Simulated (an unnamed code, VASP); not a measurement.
Ga4P3N in VASP and in the unnamed code

POSCAR

```
Ga4P3N
1.0
    3.6970692547      0.0000000000      0.0000000000
    0.0000000000      3.7040126491      5.2167702119
    0.0000000000     -3.7040126491      5.2167702119
N P Ga
1 3 4
Direct
    0.0000000000      0.0019211423      0.0019211423
    0.5000000000     -0.0009285408      0.4993724596
    0.5000000000      0.4993724596     -0.0009285408
    0.0000000000      0.5025322350      0.5025322350
    0.5000000000      0.8946953284      0.8946953284
    0.0000000000      0.8897094532      0.3379337010
    0.0000000000      0.3379337010      0.8897094532
    0.5000000000      0.3747642211      0.3747642211
```

File INCAR.step1:

```
SYSTEM = Ga4P3N
  PREC = Accurate
  ENCUT = 520
  ISMEAR = -1
  SIGMA = 0.02
  LREAL = .FALSE.
  LASPH = .TRUE.
  NELM = 80
  NBANDS = 46
  GGA = PE
  ALGO = Normal
  EDIFF = 1E-4
  LWAVE = .TRUE.
  LCHARG = .FALSE.
```

INCAR.step2

```
SYSTEM = Ga4P3N
  PREC = Accurate
  ENCUT = 520
  EDIFF = 1E-6
  ISMEAR = -1
  SIGMA = 0.02
  LREAL = .FALSE.
  LASPH = .TRUE.
  NELM = 80
  ALGO = Normal
  ISIF = 2
  LWAVE = .FALSE.
  LCHARG = .FALSE.
  METAGGA = R2SCAN
  LMIXTAU = .TRUE.
  NBANDS = 46
  ISTART = 1
```

The input KPOINTS:

```
regular mesh
0
G
  8 4 4
  0 0 0
```

Input for the unnamed code:

```yaml
crystal:
  lattice:
    - [3.6970692547, 0.0, 0.0]
    - [0.0, 3.7040126491, 5.2167702119]
    - [0.0, -3.7040126491, 5.2167702119]
  atoms:
    - { symbol: "N", position: [0.0, 0.0019211423, 0.0019211423] }
    - { symbol: P, position: [0.5, -0.0009285408, 0.4993724596] }
    - { symbol: P, position: [0.5, 0.4993724596, -0.0009285408] }
    - { symbol: P, position: [0.0, 0.502532235, 0.502532235] }
    - { symbol: Ga, position: [0.5, 0.8946953284, 0.8946953284] }
    - { symbol: Ga, position: [0.0, 0.8897094532, 0.337933701] }
    - { symbol: Ga, position: [0.0, 0.337933701, 0.8897094532] }
    - { symbol: Ga, position: [0.5, 0.3747642211, 0.3747642211] }
kpoints:
  mp_grid: { grid: [8, 4, 4] }
  band_path:
    path:
      - [0.0, 0.0, 0.0]
      - [0.0, 0.5, 0.5]
      - [0.0, 0.6239678003, 0.3760321997]
      - [0.0, 0.3760321997, -0.3760321997]
      - [0.5, 0.0, 0.0]
      - [0.5, 0.3760321997, -0.3760321997]
      - [0.5, 0.6239678003, 0.3760321997]
      - [0.5, 0.5, 0.5]
      - [0.0, 0.5, 0.0]
      - [0.1, 0.0, 0.0]
      - [0.0, 0.1128096599, -0.1128096599]
    npoints: 1
hamiltonian:
  xc: r2scan
scf:
  occupations: { method: fermi_dirac, width: 0.02 }
  n_extra_bands: 6
output:
  forces: true
  stress: true
  eigenvalues: true
  write_density: true
  write_potential: true
  elf: true
  volumetric_format: npy
```

Alike in both runs: task single point; functional r2SCAN; k mesh 8 × 4 × 4; occupations fermi-dirac, width 0.02 eV; no spin polarisation.

|  | VASP | unnamed code |
| --- | --- | --- |
| version | VASP 6.6.1 | unnamed code |
| potentials or method | VASP PAW PBE potentials, release 64 (N, P, Ga_d) | plane waves, PAW |
| plane-wave cutoff (eV) | 520 | 500 |
| valence electrons in the cell | 72 | 72 |

The unnamed code gave:

- pressure (GPa): 0.0
- traceless stress, the component that is largest in VASP (GPa): -0.05
- rms of the force components (eV/Å): 0.004

Problem. What did VASP give for the same quantities?

Solution. Pressure (GPa): 0.0; traceless stress, the component that is largest in VASP (GPa): -0.11; rms of the force components (eV/Å): 0.020.

VASP's potentials were made for PBE, not for r2SCAN. Atom by atom the forces differ by 0.018 eV/Å (rms over components). With one functional, cell and mesh, what is left measures potentials, basis and numerics.

Time and hardware:

- unnamed code: 23 s of wall time on 4 threads of an Arm Neoverse V1, started by `dft run input.yaml --threads 4 --pin off --max-ram 6451MiB --backend cpu --events-out ev --progress --plain --runs-dir out`.

Each run was timed once on a shared host, so it is rough. A time includes anything else that the run computed. The unnamed code was a development build.
